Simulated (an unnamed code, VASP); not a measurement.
**Two plane-wave programs on Pt**

```xyz
1
Lattice="0.0000 1.9468 1.9468 1.9468 0.0000 1.9468 1.9468 1.9468 0.0000" Properties=species:S:1:pos:R:3 pbc="T T T"
Pt    0.0000    0.0000    0.0000
```

Alike in both runs: functional LDA; k mesh 18 × 18 × 18; occupations gaussian, width 0.1 eV; no spin polarisation.

The unnamed code relaxed the structure, and its values are those at the end. VASP's run is a single point on that final structure, the one shown.

```csv
,VASP,unnamed code
version,VASP 6.6.1,unnamed code
potentials or method,"VASP PAW LDA potentials, release 64 (Pt), cutoff 500 eV","scalar-relativistic, plane waves, PAW"
valence electrons in the cell,10,18
```

```csv
,VASP,unnamed code,unnamed code less VASP
gap on the k mesh at the Fermi level (eV),none,none,-
pressure (GPa),0.8,0.0,-0.81
```

LDA's correlation is that of Perdew and Zunger in VASP and of Perdew and Wang (1992) in the unnamed code. A gap of «none» marks a metal or a gap that the smearing closes. VASP's potentials hold 10 valence electrons a cell and the unnamed code's 18, so a difference there can come from the potentials and not from the codes.

Neither program's run includes spin-orbit coupling.

How long it took:

|  | unnamed code | VASP |
| --- | --- | --- |
| wall time | 4 s | not given |
| run on | 4 threads | 1 core |
| processor | Arm Neoverse V2 | Intel Xeon Platinum 8375C (Ice Lake) |
| launch command | `dft run input.yaml --threads 4 --pin off --max-ram 10240MiB --backend cpu --events-out ev --progress --plain --runs-dir out` | `mpirun -np 1 vasp_std > vasp.out` |

Each run was timed once on a shared host, so it is rough. The unnamed code's time covers its whole relaxation, of 6 steps. The unnamed code was a development build. These times show the scale of the cost.
